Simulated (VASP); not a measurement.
# NbC in VASP: notebook

Aim: see how the results for NbC move with the level of theory and the settings. Levels: PBE, PBE+D3(BJ). Tasks: single point.

All numbers are computed with VASP 6.6.1; they aren't measurements. Logs are shortened: lines on timing, memory, paths and dates and some standing lists are left out, and cuts for length are marked.

## (1) The cell of the first run

It takes space group Fm-3m (No. 225, cubic). The conventional cell has a = 4.933 Å, b = 4.933 Å, c = 4.933 Å, α = 90.00°, β = 90.00°, γ = 90.00°. Nb (site symmetry m-3m) has 6 C at 2.47 Å within 3.3 Å. C (site symmetry m-3m) has 6 Nb at 2.47 Å within 3.3 Å.

## (2) Single point, PBE

Input file INCAR:

```
SYSTEM = NbC
  PREC = Accurate
  ENCUT = 600
  EDIFF = 1E-6
  ISMEAR = 1
  SIGMA = 0.031
  LREAL = .False.
  LASPH = .True.
  NELM = 120
  ALGO = Normal
  ISIF = 2
  LWAVE = .False.
  LCHARG = .False.
  GGA = PE
  NBANDS = 16
  GGA_COMPAT = .False.
```

Input file KPOINTS:

```
regular mesh
0
Gamma
  2 2 2
  0 0 0
```

Input file POSCAR:

```
NbC
1.0
    0.0000000000      2.4663408877      2.4663408877
    2.4663408877      0.0000000000      2.4663408877
    2.4663408877      2.4663408877      0.0000000000
Nb C
1 1
Direct
    0.0000000000      0.0000000000      0.0000000000
    0.5000000000      0.5000000000      0.5000000000
```

Potentials or basis: VASP PAW PBE potentials, release 64 (Nb_sv, C).

Command:

```sh
cat potpaw_PBE.64/Nb_sv/POTCAR potpaw_PBE.64/C/POTCAR > POTCAR
mpirun -np 1 vasp_std > vasp.out
```

OUTCAR:

```text
SYSTEM = NbC
   PREC = Accurate
   ENCUT = 600
   EDIFF = 1E-6
   ISMEAR = 1
   LREAL = .False.
   LASPH = .True.
   NELM = 120
   ISIF = 2
   GGA = PE

 ion  position               nearest neighbor table
   1  0.000  0.000  0.000-   2 2.47   2 2.47   2 2.47   2 2.47   2 2.47   2 2.47
   2  0.500  0.500  0.500-   1 2.47   1 2.47   1 2.47   1 2.47   1 2.47   1 2.47

  LATTYP: Found a face centered cubic cell.
 ALAT       =     4.9326817754

  Lattice vectors:

 A1 = (   0.0000000000,   2.4663408877,   2.4663408877)
 A2 = (   2.4663408877,   0.0000000000,   2.4663408877)
 A3 = (   2.4663408877,   2.4663408877,   0.0000000000)

Analysis of symmetry for initial positions (statically):
=====================================================================
 Subroutine PRICEL returns:
 Original cell was already a primitive cell.

 Routine SETGRP: Setting up the symmetry group for a
 face centered cubic supercell.

 Subroutine GETGRP returns: Found 48 space group operations
 (whereof 48 operations were pure point group operations)
 out of a pool of 48 trial point group operations.

The static configuration has the point symmetry O_h .

Analysis of symmetry for dynamics (positions and initial velocities):
=====================================================================
 Subroutine PRICEL returns:
 Original cell was already a primitive cell.

 Routine SETGRP: Setting up the symmetry group for a
 face centered cubic supercell.

 Subroutine GETGRP returns: Found 48 space group operations
 (whereof 48 operations were pure point group operations)
 out of a pool of 48 trial point group operations.

The dynamic configuration has the point symmetry O_h .

 Subroutine INISYM returns: Found 48 space group operations
 (whereof 48 operations are pure point group operations),
 and found     1 'primitive' translations

----------------------------------------------------------------------------------------

                                     Primitive cell

  volume of cell :      30.0047

  direct lattice vectors                    reciprocal lattice vectors
     0.000000000  2.466340888  2.466340888    -0.202729478  0.202729478  0.202729478
     2.466340888  0.000000000  2.466340888     0.202729478 -0.202729478  0.202729478
     2.466340888  2.466340888  0.000000000     0.202729478  0.202729478 -0.202729478

  length of vectors
     3.487932733  3.487932733  3.487932733     0.351137756  0.351137756  0.351137756

  position of ions in fractional coordinates (direct lattice)
     0.000000000  0.000000000  0.000000000
     0.500000000  0.500000000  0.500000000

  ion indices of the primitive-cell ions
   primitive index   ion index
                 1           1
                 2           2

----------------------------------------------------------------------------------------

 KPOINTS: regular mesh

Automatic generation of k-mesh.
 Grid dimensions read from file:
 generate k-points for:    2    2    2

 Generating k-lattice:

  Cartesian coordinates                     Fractional coordinates (reciprocal lattice)
    -0.101364739  0.101364739  0.101364739     0.500000000  0.000000000  0.000000000
     0.101364739 -0.101364739  0.101364739     0.000000000  0.500000000  0.000000000
     0.101364739  0.101364739 -0.101364739     0.000000000  0.000000000  0.500000000

  Length of vectors
     0.175568878  0.175568878  0.175568878

  Shift w.r.t. Gamma in fractional coordinates (k-lattice)
     0.000000000  0.000000000  0.000000000

 Subroutine IBZKPT returns following result:
 ===========================================

 Found      3 irreducible k-points:

 Following reciprocal coordinates:
            Coordinates               Weight
  0.000000  0.000000  0.000000      1.000000
  0.500000  0.000000  0.000000      4.000000
  0.500000  0.500000  0.000000      3.000000
   k-points           NKPTS =      3   k-points in BZ     NKDIM =      3   number of bands    NBANDS=     16
   number of dos      NEDOS =    301   number of ions     NIONS =      2
   total plane-waves  NPLWV =  21952
   dimension x,y,z NGX =    28 NGY =   28 NGZ =   28
   dimension x,y,z NGXF=    56 NGYF=   56 NGZF=   56
   ions per type =               1   1
   NGX,Y,Z   is equivalent  to a cutoff of  13.35, 13.35, 13.35 a.u.
   NGXF,Y,Z  is equivalent  to a cutoff of  26.69, 26.69, 26.69 a.u.
 SYSTEM =  NbC
   PREC   = accura    normal or accurate (medium, high low for compatibility)
   ISTART =      0    job   : 0-new  1-cont  2-samecut
   ICHARG =      2    charge: 1-file 2-atom 10-const
   ISPIN  =      1    spin polarized calculation?
   LNONCOLLINEAR =      F non collinear calculations
   LSORBIT =      F    spin-orbit coupling
   LASPH  =      T    aspherical Exc in radial PAW
   ENCUT  =  600.0 eV  44.10 Ry    6.64 a.u.   6.97  6.97  6.97*2*pi/ulx,y,z
   NELM   =    120;   NELMIN=  2; NELMDL= -5     # of ELM steps
   EDIFF  = 0.1E-05   stopping-criterion for ELM
   LREAL  =      F    real-space projection
   EDIFFG = 0.1E-04   stopping-criterion for IOM
   NSW    =      0    number of steps for IOM
   IBRION =     -1    ionic relax: 0-MD 1-quasi-New 2-CG
   NFREE  =      0    steps in history (QN), initial steepest desc. (CG)
   ISIF   =      2    stress and relaxation
   ISYM   =      2    0-nonsym 1-usesym 2-fastsym
   POTIM  = 0.5000    time-step for ionic-motion
   TEBEG  =    0.0;   TEEND  =   0.0 temperature during run
   PSTRESS=    0.0 pullay stress
   NELECT =      17.0000    total number of electrons
   NUPDOWN=      -1.0000    fix difference up-down
   EMIN   =  10.00;   EMAX   =-10.00  energy-range for DOS
   EFERMI =   0.00;   METHOD = LEGACY
   ISMEAR =     1;   SIGMA  =   0.03  broadening in eV -4-tet -1-fermi 0-gaus
   EFERMI_NEDOS =   21; number of points for ismear=-14 and -15
   IALGO  =     38    algorithm
   IMIX   =      4    mixing-type and parameters
     AMIX     =   0.40;   BMIX     =  1.00
     AMIX_MAG =   1.60;   BMIX_MAG =  1.00
  volume/ion in A,a.u.               =      15.00       101.24
  Fermi-wavevector in a.u.,A,eV,Ry     =   1.354653  2.559923 24.967841  1.835085
  Thomas-Fermi vector in A             =   2.481806
   LORBIT       =      0    0 simple, 1 ext, 2 COOP (PROOUT), +10 PAW based schemes
   GGA     = PE    functional components
   LHFCALC =     F    Hartree Fock is set to
   AEXX    =    0.0000 exact exchange contribution
   IVDW    =     0    specifies the selected vdW correction
   LEPSILON=     F    determine dielectric tensor
   LRPA    =     F    only Hartree local field effects (RPA)
 non-spin polarized calculation
 Methfessel and Paxton  Order N= 1 SIGMA  =   0.03
  energy-cutoff  :      600.00
  volume of cell :       30.00
 maximum number of plane-waves:      1008
 NGX is ok and might be reduce to    28
   NGX = 13   NGY = 13   NGZ = 13

 number of electron      17.0000001 magnetization

 Free energy of the ion-electron system (eV)
  ---------------------------------------------------
  ext. energy  EPLUGINS =         0.00000000
  ---------------------------------------------------
  free energy    TOTEN  =       -18.01208084 eV

  energy without entropy =      -18.01048295  energy(sigma->0) =      -18.01154821

 E-fermi :   8.7272     XC(G=0): -11.5827

 val. band max:        7.6984008982   @ k =   0.0000   0.0000   0.0000
 cond. band min:       8.7274709940   @ k =   0.0000   0.0000   0.0000
 fundamental gap:      1.0290700958
 Fermi energy:         8.7272265122

 k-point     1 :       0.0000    0.0000    0.0000
  band No.  band energies     occupation
      1     -47.7010      2.00000
      2     -23.5246      2.00000
      3     -23.5246      2.00000
      4     -23.5246      2.00000
      5      -3.0981      2.00000
      6       7.6984      2.00000
      7       7.6984      2.00000
      8       7.6984      2.00000
      9       8.7275      0.98665
     10       8.7275      0.98665
     11       8.7527      0.00890
     12       8.7527      0.00890
     13       8.7527      0.00890
     14      13.2725      0.00000
     15      18.5365      0.00000
     16      26.3597      0.00000

 k-point     2 :       0.5000    0.0000    0.0000
  band No.  band energies     occupation
      1     -47.6753      2.00000
      2     -23.7925      2.00000
      3     -23.5554      2.00000
      4     -23.5554      2.00000
      5      -0.7593      2.00000
      6       2.8168      2.00000
      7       4.9398      2.00000
      8       4.9398      2.00000
      9       9.8382      0.00000
     10       9.8382      0.00000
     11      10.8372      0.00000
     12      13.6286      0.00000
     13      14.7848      0.00000
     14      14.7848      0.00000
     15      19.3663      0.00000
     16      19.3663      0.00000

 k-point     3 :       0.5000    0.5000    0.0000
  band No.  band energies     occupation
      1     -47.6668      2.00000
      2     -23.7637      2.00000
      3     -23.6201      2.00000
      4     -23.6201      2.00000
      5      -1.7494      2.00000
      6       5.2204      2.00000
      7       5.8220      2.00000
      8       7.6065      2.00000
      9       7.6065      2.00000
     10       9.7453      0.00000
     11      10.4956      0.00000
     12      10.4956      0.00000
     13      12.2170      0.00000
     14      15.2750      0.00000
     15      18.7047      0.00000
     16      22.3726      0.00000

------------------------ aborting loop because EDIFF is reached ----------------------------------------

  FORCE on cell =-STRESS in cart. coord.  units (eV):
  Direction    XX          YY          ZZ          XY          YZ          ZX
  --------------------------------------------------------------------------------------
  -------------------------------------------------------------------------------------
  Total       -7.5639607     -7.5639607     -7.5639607     -0.0000000      0.0000000      0.0000000
  in kB     -403.8969183   -403.8969183   -403.8969183     -0.0000000      0.0000000      0.0000000
  external PRESSURE =    -403.8969183 kB  Pullay stress =       0.0000000 kB

 VOLUME and BASIS-vectors are now :
 -----------------------------------------------------------------------------
  energy-cutoff  :      600.00
  volume of cell :       30.00
      direct lattice vectors                 reciprocal lattice vectors
     0.000000000  2.466340888  2.466340888    -0.202729478  0.202729478  0.202729478
     2.466340888  0.000000000  2.466340888     0.202729478 -0.202729478  0.202729478
     2.466340888  2.466340888  0.000000000     0.202729478  0.202729478 -0.202729478

 POSITION                                       TOTAL-FORCE (eV/Angst)
 -----------------------------------------------------------------------------------
      0.00000      0.00000      0.00000        -0.000000     -0.000000     -0.000000
      2.46634      2.46634      2.46634         0.000000      0.000000      0.000000
 -----------------------------------------------------------------------------------
    total drift:                               -0.000000      0.000000      0.000000

  FREE ENERGIE OF THE ION-ELECTRON SYSTEM (eV)
  ---------------------------------------------------
  free  energy   TOTEN  =       -18.0120808382 eV

  energy  without entropy=      -18.0104829488  energy(sigma->0) =      -18.01154821
```

Wall time 14 s (1 thread of Intel Xeon Platinum 8375C at 2.90GHz (Ice Lake), shared host); peak memory 0.15 GiB.

Results:

```yaml
Free_energy: -18.0121 eV
Pressure: -40.4 GPa
```

Levels at points of the mesh, in eV from the Fermi level:
```
           k point  band 4  band 5  band 6  band 7  band 8  band 9  band 10  band 11  band 12  band 13
(0.00, 0.00, 0.00)  -32.25  -11.83   -1.03   -1.03   -1.03    0.00     0.00     0.03     0.03     0.03
(0.50, 0.00, 0.00)  -32.28   -9.49   -5.91   -3.79   -3.79    1.11     1.11     2.11     4.90     6.06
(0.50, 0.50, 0.00)  -32.35  -10.48   -3.51   -2.91   -1.12   -1.12     1.02     1.77     1.77     3.49
```

Caveat: the k points lie up to 1.10 Å⁻¹ apart.

## (3) Single point, PBE+D3(BJ)

This run uses another cell than the first one, of 11.45 Å³/atom, 0.763 times its volume.

Input file INCAR:

```
ALGO = Normal ; EDIFF = 1E-6
ENCUT = 600 ; GGA = PE
GGA_COMPAT = F ; ISIF = 2
ISMEAR = -4 ; ISYM = 0
IVDW = 12 ; LASPH = T
LCHARG = F ; LREAL = F
LWAVE = F ; NBANDS = 16
NELM = 120 ; PREC = Accurate
SIGMA = 0.1
```

Input file KPOINTS:

```
Automatic mesh
0
Gamma
  2 2 2
  0.5 0.5 0.5
```

Input file POSCAR:

```
NbC
1.0
    0.0000000000      2.2540454612      2.2540454612
    2.2540454612      0.0000000000      2.2540454612
    2.2540454612      2.2540454612      0.0000000000
Nb C
1 1
Direct
    0.0000000000      0.0000000000      0.0000000000
    0.4889088306      0.5110911694      0.5110911694
```

Potentials or basis: VASP PAW PBE potentials, release 64 (Nb_sv, C).

Command:

```sh
cat potpaw_PBE.64/Nb_sv/POTCAR potpaw_PBE.64/C/POTCAR > POTCAR
mpirun -np 1 vasp_std > vasp.out
```

Wall time 12 s (1 thread of Intel Xeon Platinum 8375C at 2.90GHz (Ice Lake), shared host); peak memory 0.17 GiB.

It converged, with:

```
Free energy                : -21.1454 eV
Pressure                   : -7.2 GPa
Largest force              : 0.645 eV/Å
Dispersion energy per atom : -0.476 eV
```

Forces in eV/Å, atoms in the order of the input:
```
Nb   0.642 -0.043  0.043
C   -0.642  0.043 -0.043
```

Stress tensor (GPa, compression positive):
```
-6.80 -0.24  0.24
-0.24 -7.37  0.38
 0.24  0.38 -7.37
```

Levels at points of the mesh, in eV from the Fermi level:
| k point | band 7 | band 8 | band 9 | band 10 | band 11 | band 12 |
| --- | --- | --- | --- | --- | --- | --- |
| (0.25, 0.25, 0.25) | -3.45 | -3.43 | 0.44 | 0.45 | 1.38 | 5.44 |

Caveat: the k points lie up to 1.21 Å⁻¹ apart; pairwise dispersion overbinds metals, which lowers pressure and volume.
